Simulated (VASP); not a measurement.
# Mn3O4 (I4_1/amd) in VASP: single point with r2SCAN+U

Aim: the single point of Mn3O4 with r2SCAN+U.

All numbers are computed with VASP 6.6.1; they aren't measurements. Logs are shortened: lines on timing, memory, paths and dates and some standing lists are left out, and cuts for length are marked.

### 1 The cell of the first run

The structure is tetragonal, space group I4_1/amd (No. 141). The conventional cell has a = 5.760 Å, b = 5.760 Å, c = 9.460 Å, α = 90.00°, β = 90.00°, γ = 90.00°. Mn (site symmetry -4m2) has 4 O at 2.08 Å within 2.8 Å. Mn (site symmetry 2/m) has 6 O at 1.90 to 2.29 Å within 2.5 Å. O (site symmetry m) has 4 Mn at 1.90 to 2.29 Å and 1 O at 2.47 Å within 2.5 Å.

### 2 Single point, r2SCAN+U, collinear spin, ferromagnetic start

File POSCAR:

```
Mn3O4
1.0
   -2.8800000000      2.8800000000      4.7300000000
    2.8800000000     -2.8800000000      4.7300000000
    2.8800000000      2.8800000000     -4.7300000000
Mn O
6 8
Direct
    0.0000000000      0.0000000000      0.0000000000
    0.7500000000      0.2500000000      0.5000000000
    0.8750000000      0.6250000000      0.2500000000
    0.3750000000      0.6250000000      0.2500000000
    0.3750000000      0.6250000000      0.7500000000
    0.3750000000      0.1250000000      0.7500000000
    0.5980000000      0.3840000000      0.2140000000
    0.1340000000      0.4200000000      0.2860000000
    0.1700000000      0.3840000000      0.7860000000
    0.1340000000      0.8480000000      0.7140000000
    0.1520000000      0.8660000000      0.2860000000
    0.6160000000      0.4020000000      0.7860000000
    0.5800000000      0.8660000000      0.7140000000
    0.6160000000      0.8300000000      0.2140000000
```

File INCAR.step1:

```
SYSTEM = Mn3O4
ALGO = Normal
EDIFF = 1E-4
ENCUT = 520
GGA = PE
ISMEAR = -1
ISPIN = 2
ISYM = 0
KPAR = 2
LASPH = .TRUE.
LCHARG = .FALSE.
LDAU = .TRUE.
LDAUJ = 0 0
LDAUL = 2 -1
LDAUTYPE = 2
LDAUU = 3.1 0
LMAXMIX = 4
LREAL = .FALSE.
LWAVE = .TRUE.
MAGMOM = 4.5 4.5 4.5 4.5 4.5 4.5 0 0 0 0 0 0 0 0
NBANDS = 80
NELM = 150
PREC = Accurate
SIGMA = 0.02
```

File INCAR.step2:

```
SYSTEM = Mn3O4
ALGO = Normal
EDIFF = 1E-7
ENCUT = 520
ISIF = 2
ISMEAR = -1
ISPIN = 2
ISTART = 1
ISYM = 0
KPAR = 2
LASPH = .TRUE.
LCHARG = .FALSE.
LDAU = .TRUE.
LDAUJ = 0 0
LDAUL = 2 -1
LDAUPRINT = 1
LDAUTYPE = 2
LDAUU = 3.1 0
LMAXMIX = 4
LMIXTAU = .TRUE.
LORBIT = 11
LREAL = .FALSE.
LWAVE = .FALSE.
MAGMOM = 4.5 4.5 4.5 4.5 4.5 4.5 0 0 0 0 0 0 0 0
METAGGA = R2SCAN
NBANDS = 80
NELM = 150
PREC = Accurate
SIGMA = 0.02
```

File KPOINTS:

```
k-points
0
G
  3 3 4
  0 0 0
```

Potentials or basis: VASP PAW PBE potentials, release 64 (Mn_pv, O).

Started as:

```
$ cat potpaw_PBE.64/Mn_pv/POTCAR potpaw_PBE.64/O/POTCAR > POTCAR
$ cp INCAR.step1 INCAR
$ mpirun -np 2 vasp_std > vasp.out
$ cp INCAR.step2 INCAR
$ mpirun -np 2 vasp_std > vasp.out
```

OUTCAR:

```text
SYSTEM = Mn3O4
   EDIFF = 1E-7
   ENCUT = 520
   ISIF = 2
   ISMEAR = -1
   ISPIN = 2
   ISTART = 1
   ISYM = 0
   LASPH = .TRUE.
   LORBIT = 11
   LREAL = .FALSE.
   METAGGA = R2SCAN
   NELM = 150
   PREC = Accurate

 ion  position               nearest neighbor table
   1  0.000  0.000  0.000-  10 2.08  11 2.08   8 2.08  13 2.08
   2  0.750  0.250  0.500-   7 2.08  12 2.08   9 2.08  14 2.08
   3  0.875  0.625  0.250-   8 1.90  10 1.90  12 1.90  14 1.90   7 2.29  11 2.29   5 2.88   5 2.88
                             6 3.12   4 3.12   4 3.12   6 3.12
   4  0.375  0.625  0.250-   9 1.90  13 1.90  11 1.90   7 1.90   8 2.29  14 2.29   6 2.88   6 2.88
                             3 3.12   5 3.12   5 3.12   3 3.12
   5  0.375  0.625  0.750-   8 1.90  14 1.90  12 1.90  10 1.90  13 2.29   9 2.29   3 2.88   3 2.88
                             6 3.12   4 3.12   6 3.12   4 3.12
   6  0.375  0.125  0.750-   7 1.90   9 1.90  11 1.90  13 1.90  12 2.29  10 2.29   4 2.88   4 2.88
                             5 3.12   5 3.12   3 3.12   3 3.12
   7  0.598  0.384  0.214-   6 1.90   4 1.90   2 2.08   3 2.29
   8  0.134  0.420  0.286-   3 1.90   5 1.90   1 2.08   4 2.29
   9  0.170  0.384  0.786-   4 1.90   6 1.90   2 2.08   5 2.29
  10  0.134  0.848  0.714-   3 1.90   5 1.90   1 2.08   6 2.29
  11  0.152  0.866  0.286-   6 1.90   4 1.90   1 2.08   3 2.29
  12  0.616  0.402  0.786-   3 1.90   5 1.90   2 2.08   6 2.29
  13  0.580  0.866  0.714-   4 1.90   6 1.90   1 2.08   5 2.29
  14  0.616  0.830  0.214-   3 1.90   5 1.90   2 2.08   4 2.29

IMPORTANT INFORMATION: All symmetrisations will be switched off!
NOSYMM: (Re-)initialisation of all symmetry stuff for point group C_1.

----------------------------------------------------------------------------------------

                                     Primitive cell

  volume of cell :     156.9300

  direct lattice vectors                    reciprocal lattice vectors
    -2.880000000  2.880000000  4.730000000     0.000000000  0.173611111  0.105708245
     2.880000000 -2.880000000  4.730000000     0.173611111  0.000000000  0.105708245
     2.880000000  2.880000000 -4.730000000     0.173611111  0.173611111  0.000000000

  length of vectors
     6.241930791  6.241930791  6.241930791     0.203261042  0.203261042  0.245523188

  position of ions in fractional coordinates (direct lattice)
     0.000000000  0.000000000  0.000000000
     0.750000000  0.250000000  0.500000000
     0.875000000  0.625000000  0.250000000
     0.375000000  0.625000000  0.250000000
     0.375000000  0.625000000  0.750000000
     0.375000000  0.125000000  0.750000000
     0.598000000  0.384000000  0.214000000
     0.134000000  0.420000000  0.286000000
     0.170000000  0.384000000  0.786000000
     0.134000000  0.848000000  0.714000000
     0.152000000  0.866000000  0.286000000
     0.616000000  0.402000000  0.786000000
     0.580000000  0.866000000  0.714000000
     0.616000000  0.830000000  0.214000000

  ion indices of the primitive-cell ions
   primitive index   ion index
                 1           1
                 2           2
                 3           3
                 4           4
                 5           5
                 6           6
                 7           7
                 8           8
                 9           9
                10          10
                11          11
                12          12
                13          13
                14          14

----------------------------------------------------------------------------------------

 KPOINTS: k-points

Automatic generation of k-mesh.
 Grid dimensions read from file:
 generate k-points for:    3    3    4

 Generating k-lattice:

  Cartesian coordinates                     Fractional coordinates (reciprocal lattice)
     0.000000000  0.057870370  0.035236082     0.333333333 -0.000000000  0.000000000
[... 114 lines left out ...]
 NGX is ok and might be reduce to    48

atom =   1  type =  1  l = 2

 onsite density matrix

spin component  1
[... 182 lines left out ...]
  o =  0.0393  v =  0.0000  0.0000  0.0000  0.0000  0.0000  0.0451 -0.9990 -0.0001  0.0005 -0.0001      0.0000  0.0000  0.0000  0.0000  0.0000  0.0000  0.0000  0.0000  0.0000  0.0000
  o =  0.0468  v =  0.0000  0.0000  0.0000  0.0000  0.0000  0.0000 -0.0005  0.0176 -0.9997 -0.0168      0.0000  0.0000  0.0000  0.0000  0.0000  0.0000  0.0000  0.0000  0.0000  0.0000
  o =  0.0568  v =  0.0000  0.0000  0.0000  0.0000  0.0000  0.0000  0.0001 -0.2077  0.0127 -0.9781      0.0000  0.0000  0.0000  0.0000  0.0000  0.0000  0.0000  0.0000  0.0000  0.0000
  o =  0.1183  v =  0.0000  0.0000  0.0000  0.0000  0.0000  0.0000  0.0000 -0.9780 -0.0207  0.2074      0.0000  0.0000  0.0000  0.0000  0.0000  0.0000  0.0000  0.0000  0.0000  0.0000
  o =  0.2681  v =  0.0000  0.0000  0.0000  0.0000  0.0000 -0.9990 -0.0451 -0.0000  0.0000 -0.0000      0.0000  0.0000  0.0000  0.0000  0.0000  0.0000  0.0000  0.0000  0.0000  0.0000
  o =  0.4830  v =  0.9993  0.0379 -0.0000 -0.0000  0.0000  0.0000  0.0000  0.0000  0.0000  0.0000      0.0000  0.0000  0.0000  0.0000  0.0000  0.0000  0.0000  0.0000  0.0000  0.0000
  o =  0.9572  v =  0.0379 -0.9993  0.0002 -0.0001  0.0001  0.0000  0.0000  0.0000  0.0000  0.0000      0.0000  0.0000  0.0000  0.0000  0.0000  0.0000  0.0000  0.0000  0.0000  0.0000
  o =  0.9599  v = -0.0000  0.0001  0.1428 -0.9896 -0.0180  0.0000  0.0000  0.0000  0.0000  0.0000      0.0000  0.0000  0.0000  0.0000  0.0000  0.0000  0.0000  0.0000  0.0000  0.0000
  o =  0.9697  v = -0.0000  0.0001  0.1859  0.0089  0.9825  0.0000  0.0000  0.0000  0.0000  0.0000      0.0000  0.0000  0.0000  0.0000  0.0000  0.0000  0.0000  0.0000  0.0000  0.0000
  o =  0.9809  v =  0.0000  0.0002  0.9722  0.1436 -0.1852  0.0000  0.0000  0.0000  0.0000  0.0000      0.0000  0.0000  0.0000  0.0000  0.0000  0.0000  0.0000  0.0000  0.0000  0.0000

 number of electron     125.9999943 magnetization      25.9999973

 Free energy of the ion-electron system (eV)
  ---------------------------------------------------
  ext. energy  EPLUGINS =         0.00000000
  ---------------------------------------------------
  free energy    TOTEN  =      -158.28311397 eV

  energy without entropy =     -158.28311397  energy(sigma->0) =     -158.28311397

 E-fermi :   5.7346     XC(G=0): -11.9357

 val. band max:        5.1578075473   @ k =   0.0000   0.0000   0.0000
 cond. band min:       6.4351718469   @ k =   0.3333   0.3333   0.2500
 fundamental gap:      1.2773642996
 Fermi energy:         5.7345756591

 spin component 1

 k-point     1 :       0.0000    0.0000    0.0000
  band No.  band energies     occupation
      1     -47.6871      1.00000
      2     -47.6674      1.00000
      3     -47.6442      1.00000
      4     -47.6442      1.00000
      5     -47.6321      1.00000
      6     -47.6179      1.00000
[... 1471 lines left out ...]
     74       4.0312      1.00000
     75       4.3298      1.00000
 Fermi energy:         5.7345756591

 spin component 2

 k-point     1 :       0.0000    0.0000    0.0000
  band No.  band energies     occupation
      1     -42.5015      1.00000
      2     -42.4762      1.00000
      3     -42.4190      1.00000
      4     -42.4190      1.00000
      5     -42.4004      1.00000
      6     -42.3817      1.00000
[... 1471 lines left out ...]
     74      10.5382      0.00000
     75      10.8065      0.00000
 [bands above 75 left out]

------------------------ aborting loop because EDIFF is reached ----------------------------------------

  FORCE on cell =-STRESS in cart. coord.  units (eV):
  Direction    XX          YY          ZZ          XY          YZ          ZX
  --------------------------------------------------------------------------------------
  -------------------------------------------------------------------------------------
  Total       12.6591238     12.6591712      1.7784715      0.0014658      0.0007748      0.0007748
  in kB      129.2433247    129.2438093     18.1573045      0.0149655      0.0079104      0.0079100
  external PRESSURE =      92.2148128 kB  Pullay stress =       0.0000000 kB

 VOLUME and BASIS-vectors are now :
 -----------------------------------------------------------------------------
  energy-cutoff  :      520.00
  volume of cell :      156.93
      direct lattice vectors                 reciprocal lattice vectors
    -2.880000000  2.880000000  4.730000000     0.000000000  0.173611111  0.105708245
     2.880000000 -2.880000000  4.730000000     0.173611111  0.000000000  0.105708245
     2.880000000  2.880000000 -4.730000000     0.173611111  0.173611111  0.000000000

 POSITION                                       TOTAL-FORCE (eV/Angst)
 -----------------------------------------------------------------------------------
      0.00000      0.00000      0.00000        -0.000243      0.000201     -0.000004
     -0.00000      2.88000      2.36500         0.000159     -0.000201      0.000004
     -0.00000      1.44000      5.91250        -0.000166      0.000001     -0.000000
      1.44000      0.00000      3.54750        -0.000089      0.000000     -0.000002
      2.88000      1.44000      1.18250        -0.000166     -0.000001      0.000000
      1.44000      2.88000     -1.18250        -0.000089      0.000000      0.000002
      0.00000      1.23264      3.63264         0.000024      1.558363     -0.238541
      1.64736     -0.00000      1.26764        -1.558070      0.000027     -0.238312
      2.88000      1.64736     -1.09736         0.000070     -1.558179     -0.238327
      4.11264      0.00000      1.26764         1.558464     -0.000019     -0.238548
      2.88000     -1.23264      3.46236         0.000062     -1.558363      0.238541
      1.64736      2.88000      1.09736        -1.558254      0.000019      0.238526
      2.88000      1.23264      3.46236         0.000016      1.558179      0.238327
      1.23264     -0.00000      5.82736         1.558281     -0.000027      0.238334
 -----------------------------------------------------------------------------------
    total drift:                                0.000005      0.000000     -0.000000

  FREE ENERGIE OF THE ION-ELECTRON SYSTEM (eV)
  ---------------------------------------------------
  free  energy   TOTEN  =      -158.2831139688 eV

  energy  without entropy=     -158.2831139688  energy(sigma->0) =     -158.28311397

 total charge

# of ion       s       p       d       tot
------------------------------------------
    1        0.227   6.195   4.906  11.327
    2        0.227   6.195   4.906  11.327
    3        0.337   6.363   4.852  11.552
    4        0.337   6.363   4.852  11.552
    5        0.337   6.363   4.852  11.552
    6        0.337   6.363   4.852  11.552
    7        1.564   3.536   0.000   5.100
    8        1.564   3.536   0.000   5.100
    9        1.564   3.536   0.000   5.100
   10        1.564   3.536   0.000   5.100
   11        1.564   3.536   0.000   5.100
   12        1.564   3.536   0.000   5.100
   13        1.564   3.536   0.000   5.100
   14        1.564   3.536   0.000   5.100
--------------------------------------------------
tot         14.316  66.128  29.221 109.665

 magnetization (x)

# of ion       s       p       d       tot
------------------------------------------
    1        0.033   0.050   4.531   4.614
    2        0.033   0.050   4.531   4.614
    3        0.043   0.036   3.817   3.896
    4        0.043   0.036   3.817   3.896
    5        0.043   0.036   3.817   3.896
    6        0.043   0.036   3.817   3.896
    7        0.009   0.022   0.000   0.031
    8        0.009   0.022   0.000   0.031
    9        0.009   0.022   0.000   0.031
   10        0.009   0.022   0.000   0.031
   11        0.009   0.022   0.000   0.031
   12        0.009   0.022   0.000   0.031
   13        0.009   0.022   0.000   0.031
   14        0.009   0.022   0.000   0.031
--------------------------------------------------
tot          0.308   0.420  24.330  25.058
```

Run time: 13 min. Hardware: 2 MPI ranks of Intel Xeon 6975P-C (Granite Rapids), shared host; peak memory 0.64 GiB.

Results:

```yaml
Free_energy: -158.2831 eV
Pressure: 9.2 GPa
Largest_force: 1.577 eV/Å
Band_gap_on_the_k_mesh: 1.28 eV (least direct gap 1.67 eV)
Net_moment: 26.00 μB per cell
Site_moments: Mn +4.61, +3.90 (each value once); O +0.03 μB
Valence_electrons_inside_the_program's_atomic_spheres: Mn 11.33, 11.55 (each value once); O 5.10
```

Forces on the atoms (eV/Å):
```
Mn   0.000  0.000  0.000
Mn   0.000  0.000  0.000
Mn   0.000  0.000  0.000
Mn   0.000  0.000  0.000
Mn   0.000  0.000  0.000
Mn   0.000  0.000  0.000
O    0.000  1.558 -0.239
O   -1.558  0.000 -0.238
O    0.000 -1.558 -0.238
O    1.558  0.000 -0.239
O    0.000 -1.558  0.239
O   -1.558  0.000  0.239
O    0.000  1.558  0.238
O    1.558  0.000  0.238
```

Stress tensor (GPa, compression positive):
```
12.92  0.00  0.00
 0.00 12.92  0.00
 0.00  0.00  1.82
```

Levels at points of the mesh, in eV from the valence-band top:
Spin up:
| k point | band 74 | band 75 | band 76 | band 77 | band 78 | band 79 |
| --- | --- | --- | --- | --- | --- | --- |
| (0.00, 0.00, 0.00) | -0.30 | -0.27 | 0.00 | 2.10 | 2.10 | 2.54 |
| (0.00, 0.00, 0.50) | -0.80 | -0.58 | -0.58 | 1.32 | 1.32 | 1.55 |
Spin down:
| k point | band 46 | band 47 | band 48 | band 49 | band 50 | band 51 | band 52 | band 53 | band 54 | band 55 |
| --- | --- | --- | --- | --- | --- | --- | --- | --- | --- | --- |
| (0.00, 0.00, 0.00) | -2.77 | -2.77 | -2.47 | -2.47 | -2.30 | 2.36 | 2.80 | 3.27 | 3.76 | 3.84 |
| (0.00, 0.00, 0.50) | -3.29 | -3.20 | -3.20 | -2.47 | -2.47 | 3.21 | 3.21 | 3.63 | 3.63 | 3.68 |

Eigenvalues of the final occupation matrices:
| site | spin | trace | eigenvalues |
| --- | --- | --- | --- |
| site 1 d | 1 | 4.73 | 0.94 0.94 0.94 0.95 0.95 |
| site 1 d | 2 | 0.19 | 0.02 0.02 0.05 0.05 0.05 |
| site 2 d | 1 | 4.73 | 0.94 0.94 0.94 0.95 0.95 |
| site 2 d | 2 | 0.19 | 0.02 0.02 0.05 0.05 0.05 |
| site 3 d | 1 | 4.35 | 0.48 0.96 0.96 0.97 0.98 |
| site 3 d | 2 | 0.53 | 0.04 0.05 0.06 0.12 0.27 |
| site 4 d | 1 | 4.35 | 0.48 0.96 0.96 0.97 0.98 |
| site 4 d | 2 | 0.53 | 0.04 0.05 0.06 0.12 0.27 |
| site 5 d | 1 | 4.35 | 0.48 0.96 0.96 0.97 0.98 |
| site 5 d | 2 | 0.53 | 0.04 0.05 0.06 0.12 0.27 |
| site 6 d | 1 | 4.35 | 0.48 0.96 0.96 0.97 0.98 |
| site 6 d | 2 | 0.53 | 0.04 0.05 0.06 0.12 0.27 |

Caveat: the stress differs along the axes, from 2 to 13 GPa; the PAW data sets were made with another functional, which shifts forces and pressure a little; the run started ferromagnetic, and an antiferromagnetic order may lie lower in energy. A k mesh can miss the band edges.
